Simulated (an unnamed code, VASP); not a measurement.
Be: VASP beside the unnamed code

The input INCAR:

```
PREC = Accurate ; ENCUT = 600
EDIFF = 1E-6 ; ISMEAR = -1
SIGMA = 0.08 ; LREAL = F
LASPH = T ; NELM = 80
ALGO = Normal ; ISIF = 3
LWAVE = F ; LCHARG = F
GGA = PE ; IBRION = 2
NSW = 60 ; EDIFFG = -0.005
```

KPOINTS

```
regular mesh
0
Gamma
  20 20 20
```

The input POSCAR:

```
Be
1.0
   -1.9492775201      1.9492775201      1.0721026360
    1.9492775201     -1.9492775201      1.0721026360
    1.9492775201      1.9492775201     -1.0721026360
Be
2
Direct
   -0.3750000000     -0.1250000000     -0.2500000000
    0.3750000000      0.1250000000      0.2500000000
```

Input for the unnamed code:

```yaml
crystal:
  lattice:
    - [-1.9492775201, 1.9492775201, 1.072102636]
    - [1.9492775201, -1.9492775201, 1.072102636]
    - [1.9492775201, 1.9492775201, -1.072102636]
  atoms:
    - { symbol: Be, position: [-0.375, -0.125, -0.25] }
    - { symbol: Be, position: [0.375, 0.125, 0.25] }
kpoints:
  mp_grid: { grid: [20, 20, 20] }
scf:
  occupations: { method: fermi_dirac, width: 0.08 }
hamiltonian:
  xc: pbe
  pseudopotentials: { kind: paw }
output:
  forces: true
  stress: true
relax:
  f_tol: 0.005
  max_steps: 40
  cell: {}
```

Alike in both runs: task relaxation of cell and atoms; functional PBE; k mesh 20 × 20 × 20; occupations fermi-dirac, width 0.08 eV; no spin polarisation.

|  | VASP | unnamed code |
| --- | --- | --- |
| version | VASP 6.6.1 | unnamed code |
| potentials or method | VASP PAW PBE potentials, release 64 (Be) | PAW with the unnamed code's default frozen-core files, scalar-relativistic |
| plane-wave cutoff (eV) | 600 | 420 |
| valence electrons in the cell | 4 | 4 |

```tsv
	VASP	unnamed code	unnamed code less VASP
relaxed volume (Å³/atom)	9.40	9.39	-0.006
relaxed length of the cell vector where the two differ most in proportion (Å)	3.165	3.164	-0.0004
```

Noted on VASP's run: the volume moved by over 15 %.

How long it took:

- unnamed code: 32 s of wall time on 1 thread of an Arm Neoverse V1, started by `dft run input.yaml --threads 1 --pin off --max-ram 2048MiB --backend cpu --events-out ev --progress --plain --runs-dir out`.

Each time is that of a single run on a host shared with other jobs, which can slow it. The unnamed code's time covers its whole relaxation, of 8 steps. The unnamed code was a development build. These times show the scale of the cost.
